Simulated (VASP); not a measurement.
# SiGe in VASP: single point with PBE+D3(BJ)

Aim: the single point of SiGe with PBE+D3(BJ).

Everything below comes from runs of VASP 6.6.1. Logs are shortened: lines on timing, memory, paths and dates and some standing lists are left out, and cuts for length are marked.

## 1. The cell of the first run

The cell holds a slab with vacuum, 4 atoms: a = 3.921 Å, b = 3.921 Å, c = 18.676 Å, α = 90.00°, β = 90.00°, γ = 120.00°.

## 2. Single point, PBE+D3(BJ)

INCAR

```
SYSTEM = SiGe
PREC = Accurate ; ENCUT = 410
EDIFF = 1E-6 ; ISMEAR = 0
SIGMA = 0.1 ; LREAL = .FALSE.
LASPH = .TRUE. ; NELM = 120
ALGO = Normal ; ISIF = 2
LWAVE = .FALSE. ; LCHARG = .FALSE.
LDIPOL = .TRUE. ; IDIPOL = 3
DIPOL = 0.5 0.5 0.385 ; GGA = PE
IVDW = 12 ; NBANDS = 26
GGA_COMPAT = .FALSE. ; NELMDL = -8
```

KPOINTS

```
regular mesh
0
G
  9 9 1
  0 0 0
```

POSCAR

```
SiGe
1.0
    3.9206516688      0.0000000000      0.0000000000
   -1.9603258344      3.3953839446      0.0000000000
    0.0000000000      0.0000000000     18.6760188852
Si Ge
2 2
Direct
    0.3333333333      0.6666666667      0.2724354411
    0.0000000000      1.3333333333      0.5288075015
    0.6666666667      0.3333333333      0.2409507094
    0.3333333333      1.0000000000      0.4973227699
```

Potentials or basis: VASP PAW PBE potentials, release 64 (Si, Ge_d).

The run is started by

```sh
cat potpaw_PBE.64/Si/POTCAR potpaw_PBE.64/Ge_d/POTCAR > POTCAR
mpirun -np 1 vasp_std > vasp.out
```

OUTCAR:

```text
SYSTEM = SiGe
   PREC = Accurate
   ENCUT = 410
   EDIFF = 1E-6
   ISMEAR = 0
   LREAL = .FALSE.
   LASPH = .TRUE.
   NELM = 120
   ISIF = 2
   GGA = PE
   IVDW = 12
   NELMDL = -8
 IVDW          = 12

 ion  position               nearest neighbor table
   1  0.333  0.667  0.272-   3 2.34   3 2.34   3 2.34
   2  0.000  0.333  0.529-   4 2.34   4 2.34   4 2.34
   3  0.667  0.333  0.241-   1 2.34   1 2.34   1 2.34
   4  0.333  0.000  0.497-   2 2.34   2 2.34   2 2.34

  LATTYP: Found a hexagonal cell.
 ALAT       =     3.9206516688
 C/A-ratio  =     4.7634986382

  Lattice vectors:

 A1 = (   3.9206516688,   0.0000000000,   0.0000000000)
 A2 = (  -1.9603258344,   3.3953839446,   0.0000000000)
 A3 = (   0.0000000000,   0.0000000000,  18.6760188852)

Analysis of symmetry for initial positions (statically):
=====================================================================
 Subroutine PRICEL returns:
 Original cell was already a primitive cell.

 Routine SETGRP: Setting up the symmetry group for a
 hexagonal supercell.

 Subroutine GETGRP returns: Found  1 space group operations
 (whereof  1 operations were pure point group operations)
 out of a pool of 24 trial point group operations.

The static configuration has the point symmetry C_1 .

Analysis of symmetry for dynamics (positions and initial velocities):
=====================================================================
 Subroutine PRICEL returns:
 Original cell was already a primitive cell.

 Routine SETGRP: Setting up the symmetry group for a
 hexagonal supercell.

 Subroutine GETGRP returns: Found  1 space group operations
 (whereof  1 operations were pure point group operations)
 out of a pool of 24 trial point group operations.

The dynamic configuration has the point symmetry C_1 .

 Subroutine INISYM returns: Found  1 space group operations
 (whereof  1 operations are pure point group operations),
 and found     1 'primitive' translations

----------------------------------------------------------------------------------------

                                     Primitive cell

  volume of cell :     248.6174

  direct lattice vectors                    reciprocal lattice vectors
     3.920651669  0.000000000  0.000000000     0.255059639  0.147258751  0.000000000
    -1.960325834  3.395383945  0.000000000     0.000000000  0.294517503  0.000000000
     0.000000000  0.000000000 18.676018885     0.000000000  0.000000000  0.053544602

  length of vectors
     3.920651669  3.920651669 18.676018885     0.294517503  0.294517503  0.053544602

  position of ions in fractional coordinates (direct lattice)
     0.333333333  0.666666667  0.272435441
     0.000000000  0.333333333  0.528807501
     0.666666667  0.333333333  0.240950709
     0.333333333  0.000000000  0.497322770

  ion indices of the primitive-cell ions
   primitive index   ion index
                 1           1
                 2           2
                 3           3
                 4           4

----------------------------------------------------------------------------------------

 KPOINTS: regular mesh

Automatic generation of k-mesh.
 Grid dimensions read from file:
 generate k-points for:    9    9    1

 Generating k-lattice:

  Cartesian coordinates                     Fractional coordinates (reciprocal lattice)
     0.028339960  0.016362083  0.000000000     0.111111111  0.000000000  0.000000000
     0.000000000  0.032724167  0.000000000     0.000000000  0.111111111  0.000000000
     0.000000000  0.000000000  0.053544602     0.000000000  0.000000000  1.000000000

  Length of vectors
     0.032724167  0.032724167  0.053544602

  Shift w.r.t. Gamma in fractional coordinates (k-lattice)
     0.000000000  0.000000000  0.000000000

 Subroutine IBZKPT returns following result:
 ===========================================

 Found     41 irreducible k-points:

 Following reciprocal coordinates:
            Coordinates               Weight
  0.000000  0.000000  0.000000      1.000000
  0.111111  0.000000  0.000000      2.000000
  0.000000  0.111111  0.000000      2.000000
 -0.111111  0.111111  0.000000      2.000000
  0.222222 -0.000000  0.000000      2.000000
  0.000000  0.222222  0.000000      2.000000
[... 16 lines left out ...]
  0.333333  0.111111  0.000000      2.000000
 -0.111111  0.444444  0.000000      2.000000
 [... further k-points ...]
   k-points           NKPTS =     41   k-points in BZ     NKDIM =     41   number of bands    NBANDS=     26
   number of dos      NEDOS =    301   number of ions     NIONS =      4
   total plane-waves  NPLWV =  98784
   dimension x,y,z NGX =    28 NGY =   28 NGZ =  126
   dimension x,y,z NGXF=    56 NGYF=   56 NGZF=  252
   ions per type =               2   2
   NGX,Y,Z   is equivalent  to a cutoff of  11.87, 11.87, 11.22 a.u.
   NGXF,Y,Z  is equivalent  to a cutoff of  23.75, 23.75, 22.43 a.u.
 SYSTEM =  SiGe
   PREC   = accura    normal or accurate (medium, high low for compatibility)
   ISTART =      0    job   : 0-new  1-cont  2-samecut
   ICHARG =      2    charge: 1-file 2-atom 10-const
   ISPIN  =      1    spin polarized calculation?
   LNONCOLLINEAR =      F non collinear calculations
   LSORBIT =      F    spin-orbit coupling
   LASPH  =      T    aspherical Exc in radial PAW
   ENCUT  =  410.0 eV  30.13 Ry    5.49 a.u.   6.47  6.47 30.83*2*pi/ulx,y,z
   NELM   =    120;   NELMIN=  2; NELMDL= -8     # of ELM steps
   EDIFF  = 0.1E-05   stopping-criterion for ELM
   LREAL  =      F    real-space projection
   EDIFFG = 0.1E-04   stopping-criterion for IOM
   NSW    =      0    number of steps for IOM
   IBRION =     -1    ionic relax: 0-MD 1-quasi-New 2-CG
   NFREE  =      0    steps in history (QN), initial steepest desc. (CG)
   ISIF   =      2    stress and relaxation
   ISYM   =      2    0-nonsym 1-usesym 2-fastsym
   POTIM  = 0.5000    time-step for ionic-motion
   TEBEG  =    0.0;   TEEND  =   0.0 temperature during run
   PSTRESS=    0.0 pullay stress
   NELECT =      36.0000    total number of electrons
   NUPDOWN=      -1.0000    fix difference up-down
   EMIN   =  10.00;   EMAX   =-10.00  energy-range for DOS
[... 5 lines left out ...]
     AMIX     =   0.40;   BMIX     =  1.00
     AMIX_MAG =   1.60;   BMIX_MAG =  1.00
  volume/ion in A,a.u.               =      62.15       419.44
  Fermi-wavevector in a.u.,A,eV,Ry     =   0.859670  1.624541 10.055151  0.739033
  Thomas-Fermi vector in A             =   1.977060
   LORBIT       =      0    0 simple, 1 ext, 2 COOP (PROOUT), +10 PAW based schemes
   GGA     = PE    functional components
   LHFCALC =     F    Hartree Fock is set to
   AEXX    =    0.0000 exact exchange contribution
   IVDW    =    12    specifies the selected vdW correction
   LEPSILON=     F    determine dielectric tensor
   LRPA    =     F    only Hartree local field effects (RPA)
 non-spin polarized calculation
 Gauss-broadening in eV      SIGMA  =   0.10
  energy-cutoff  :      410.00
  volume of cell :      248.62
 maximum number of plane-waves:      4741
 NGX is ok and might be reduce to    28
   NGX = 13   NGY = 13   NGZ = 61

 dipolmoment           0.000000      0.000000     -0.001962 electrons x Angstroem

 number of electron      35.9999990 magnetization

 dipolmoment           0.000000      0.000000      0.008734 electrons x Angstroem

 Free energy of the ion-electron system (eV)
  ---------------------------------------------------
  ext. energy  EPLUGINS =         0.00000000
  ---------------------------------------------------
  free energy    TOTEN  =       -17.56289616 eV

  energy without entropy =      -17.56207868  energy(sigma->0) =      -17.56248742

 E-fermi :  -1.1620     XC(G=0):  -4.3714

 val. band max:       -1.2727251599   @ k =   0.3333   0.3333   0.0000
 cond. band min:      -1.0512293997   @ k =   0.3333   0.3333   0.0000
 fundamental gap:      0.2214957603
 Fermi energy:        -1.1619772559

 k-point     1 :       0.0000    0.0000    0.0000
  band No.  band energies     occupation
      1     -25.5582      2.00000
      2     -25.5521      2.00000
      3     -25.5267      2.00000
      4     -25.5263      2.00000
      5     -25.5197      2.00000
      6     -25.5195      2.00000
[... 18 lines left out ...]
     25       2.3900      0.00000
     26       2.3904      0.00000

 k-point     2 :       0.1111    0.0000    0.0000
  band No.  band energies     occupation
      1     -25.5574      2.00000
      2     -25.5513      2.00000
      3     -25.5270      2.00000
      4     -25.5264      2.00000
      5     -25.5200      2.00000
      6     -25.5196      2.00000
[... 18 lines left out ...]
     25       2.8826      0.00000
     26       2.9066      0.00000

 k-point     3 :       0.0000    0.1111    0.0000
  band No.  band energies     occupation
      1     -25.5574      2.00000
      2     -25.5513      2.00000
      3     -25.5268      2.00000
      4     -25.5266      2.00000
      5     -25.5202      2.00000
      6     -25.5195      2.00000
[... 18 lines left out ...]
     25       2.8751      0.00000
     26       2.9141      0.00000

 k-point     4 :      -0.1111    0.1111    0.0000
  band No.  band energies     occupation
      1     -25.5574      2.00000
      2     -25.5513      2.00000
      3     -25.5271      2.00000
      4     -25.5263      2.00000
      5     -25.5200      2.00000
      6     -25.5196      2.00000
[... 18 lines left out ...]
     25       2.8807      0.00000
     26       2.9087      0.00000
[... 496 lines left out ...]
      1     -25.5540      2.00000
      2     -25.5480      2.00000
      3     -25.5290      2.00000
      4     -25.5265      2.00000
      5     -25.5220      2.00000
      6     -25.5199      2.00000
[... 18 lines left out ...]
     25       3.8723      0.00000
     26       4.0429      0.00000

 k-point    23 :       0.3333    0.1111    0.0000
  band No.  band energies     occupation
      1     -25.5522      2.00000
      2     -25.5462      2.00000
      3     -25.5299      2.00000
      4     -25.5268      2.00000
      5     -25.5230      2.00000
      6     -25.5200      2.00000
[... 18 lines left out ...]
     25       4.7441      0.00000
     26       4.9468      0.00000

 k-point    24 :      -0.1111    0.4444    0.0000
  band No.  band energies     occupation
      1     -25.5522      2.00000
      2     -25.5461      2.00000
      3     -25.5298      2.00000
      4     -25.5269      2.00000
      5     -25.5231      2.00000
      6     -25.5199      2.00000
[... 18 lines left out ...]
     25       4.5720      0.00000
     26       4.9975      0.00000

 [... further k-points ...]

------------------------ aborting loop because EDIFF is reached ----------------------------------------

 vacuum level on the upper side and lower side of the slab       (xc-potential included)        -0.057        -0.141

 Edisp (eV)   -0.84906

 E8    (eV) :    -0.3738

  FORCE on cell =-STRESS in cart. coord.  units (eV):
  Direction    XX          YY          ZZ          XY          YZ          ZX
  --------------------------------------------------------------------------------------
  -------------------------------------------------------------------------------------
  Total      -0.28260    -0.26605    -0.84920     0.02366    -0.09074     0.03252
  in kB      -1.82117    -1.71452    -5.47257     0.15246    -0.58473     0.20958
  external pressure =       -3.00 kB  Pullay stress =        0.00 kB

 VOLUME and BASIS-vectors are now :
 -----------------------------------------------------------------------------
  energy-cutoff  :      410.00
  volume of cell :      248.62
      direct lattice vectors                 reciprocal lattice vectors
     3.920651669  0.000000000  0.000000000     0.255059639  0.147258751  0.000000000
    -1.960325834  3.395383945  0.000000000     0.000000000  0.294517503  0.000000000
     0.000000000  0.000000000 18.676018885     0.000000000  0.000000000  0.053544602

 POSITION                                       TOTAL-FORCE (eV/Angst)
 -----------------------------------------------------------------------------------
     -0.00000      2.26359      5.08801        -0.012408      0.013117      0.120276
     -0.65344      1.13179      9.87602        -0.004223     -0.002210     -0.041207
      1.96033      1.13179      4.50000         0.002721      0.007169      0.040876
      1.30688      0.00000      9.28801         0.013909     -0.018076     -0.119944
 -----------------------------------------------------------------------------------
    total drift:                                0.001636      0.000022     -0.000327

  FREE ENERGIE OF THE ION-ELECTRON SYSTEM (eV)
  ---------------------------------------------------
  free  energy   TOTEN  =       -18.4119513021 eV

  energy  without entropy=      -18.4111338213  energy(sigma->0) =      -18.41154256

 vacuum level on the upper side and lower side of the slab         3.361         3.295
```

It took 2.4 min on 1 thread of Intel Xeon 6975P-C (Granite Rapids), shared host; peak memory 0.4 GiB.

What came out:

| Quantity | Value |
| --- | --- |
| Free energy | -18.4120 eV |
| Largest force | 0.122 eV/Å |
| Band gap on the k mesh | 0.22 eV, direct |
| Dispersion energy per atom | -0.212 eV |

Forces in eV/Å, atoms in the order of the input:
```
Si  -0.012  0.013  0.120
Si  -0.004 -0.002 -0.041
Ge   0.003  0.007  0.041
Ge   0.014 -0.018 -0.120
```

Levels at points of the mesh, in eV from the valence-band top:
| k point | band 15 | band 16 | band 17 | band 18 | band 19 | band 20 | band 21 | band 22 |
| --- | --- | --- | --- | --- | --- | --- | --- | --- |
| (0.00, 0.00, 0.00) | -0.69 | -0.69 | -0.67 | -0.67 | 1.38 | 1.39 | 2.21 | 3.39 |
